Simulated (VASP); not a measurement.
## HfTe2: single point with PBE+D3(BJ)

HfTe2, a slab with vacuum:

```xyz
12
Lattice="7.7310 0.0000 0.0000 -3.8655 6.6953 0.0000 0.0000 0.0000 22.6591" Properties=species:S:1:pos:R:3 pbc="T T T"
Hf    0.0000    0.0000    5.8546
Hf   -1.9328    3.3476    5.8546
Hf    3.8655    0.0000    5.8546
Hf    1.9328    3.3476    5.8546
Te    0.0000    2.2318    7.7091
Te   -1.9328    5.5794    7.7091
Te    3.8655    2.2318    7.7091
Te    1.9328    5.5794    7.7091
Te    0.0000    2.2318    4.0000
Te   -1.9328    5.5794    4.0000
Te    3.8655    2.2318    4.0000
Te    1.9328    5.5794    4.0000
```

| Item | Value |
| --- | --- |
| Program | VASP 6.6.1 |
| Task | single point |
| Functional | PBE |
| Dispersion | D3(BJ) |
| Potentials or basis | VASP PAW PBE potentials, release 64 (Hf_pv, Te) |
| Cutoff | 400 eV |
| k mesh | 6 × 6 × 1 |
| Occupations | gaussian, width 0.05 eV |
| Spin | no spin polarisation |
| Dipole correction | yes |
| Further INCAR settings | ALGO = Normal; EDIFF = 1e-06; NBANDS = 56; NELMDL = -8 |

- Largest force: 0.018 eV/Å
- Band gap on the k mesh: 0.25 eV
- Dispersion energy per atom: -0.305 eV

Forces in eV/Å, atoms in the order of the input:
```
Hf   0.000  0.000  0.000
Hf   0.000  0.000  0.000
Hf   0.000  0.000  0.000
Hf   0.000  0.000  0.000
Te   0.000  0.000 -0.018
Te   0.000  0.000 -0.018
Te   0.000  0.000 -0.018
Te   0.000  0.000 -0.018
Te   0.000  0.000  0.018
Te   0.000  0.000  0.018
Te   0.000  0.000  0.018
Te   0.000  0.000  0.018
```

Levels at points of the mesh, in eV from the valence-band top:
```
           k point  band 41  band 42  band 43  band 44  band 45  band 46  band 47  band 48
(0.00, 0.00, 0.00)    -0.40    -0.40     0.00     0.00     0.26     0.26     0.26     1.36
(0.50, 0.00, 0.00)    -0.64    -0.64    -0.60    -0.60     0.69     0.69     0.89     0.89
```

Run time: 12 min on 1 thread of Intel(R) Xeon(R) Platinum 8375C CPU @ 2.90GHz (Ice Lake), on a shared host, peak memory 0.83 GiB.

Caveat: semilocal functionals underestimate gaps, and a narrow one can read as zero; spin-orbit coupling is left out, which moves the levels of the heavy elements.
